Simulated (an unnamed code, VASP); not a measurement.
# One calculation of ZnSe, two programs

INCAR

```
SYSTEM = ZnSe
  PREC = Accurate
  ENCUT = 520
  EDIFF = 1E-7
  ISMEAR = 0
  SIGMA = 0.05
  LREAL = .False.
  LASPH = .True.
  NELM = 60
  ALGO = Normal
  ISIF = 2
  LWAVE = .False.
  LCHARG = .False.
  GGA = CA
  NBANDS = 16
```

The input KPOINTS:

```
regular mesh
0
Gamma
  10 10 10
  0 0 0
```

POSCAR

```
ZnSe
1.0
    0.0000000000      2.7072962236      2.7072962236
    2.7072962236      0.0000000000      2.7072962236
    2.7072962236      2.7072962236      0.0000000000
Zn Se
1 1
Direct
    0.0000000000      0.0000000000      0.0000000000
    0.7500000000      0.7500000000      0.7500000000
```

Input for the unnamed code:

```yaml
crystal:
  lattice:
    - [0.0, 2.7072962236, 2.7072962236]
    - [2.7072962236, 0.0, 2.7072962236]
    - [2.7072962236, 2.7072962236, 0.0]
  atoms:
    - { symbol: Zn, position: [0.0, 0.0, 0.0] }
    - { symbol: Se, position: [0.75, 0.75, 0.75] }
basis:
  ecutwfc: 520.0
kpoints:
  mp_grid: { grid: [10, 10, 10] }
hamiltonian:
  xc: lda
  pseudopotentials: { kind: paw, paw: { folder: soft_1 } }
scf:
  occupations: { method: gaussian, width: 0.05 }
output:
  forces: true
  stress: true
  eigenvalues: true
```

Alike in both runs: task single point; functional LDA; k mesh 10 × 10 × 10; occupations gaussian, width 0.05 eV; no spin polarisation.

|  | VASP | unnamed code |
| --- | --- | --- |
| version | VASP 6.6.1 | unnamed code |
| potentials or method | VASP PAW LDA potentials, release 64 (Zn, Se), cutoff 520 eV | scalar-relativistic, plane waves, PAW |
| valence electrons in the cell | 18 | 28 |

```csv
,VASP,unnamed code,unnamed code less VASP
gap on the k mesh at the Fermi level (eV),1.66,1.60,-0.051
least direct gap on the mesh (eV),1.66,1.60,-0.051
pressure (GPa),7.8,7.2,-0.53
```

LDA's correlation is that of Perdew and Zunger in VASP and of Perdew and Wang (1992) in the unnamed code. VASP's potentials hold 18 valence electrons a cell and the unnamed code's 28, so a difference there can come from the potentials and not from the codes.

How long it took:

- unnamed code: 2.6 s of wall time on 1 thread of an Intel Xeon 6975P-C (Granite Rapids), started by `dft run input.yaml --threads 1 --pin off --max-ram 2048MiB --backend cpu --events-out ev --progress --plain --runs-dir out`.

Each time is that of a single run on a host shared with other jobs, which can slow it. A time includes anything else that the run computed. The unnamed code was a development build. These times show the scale of the cost.
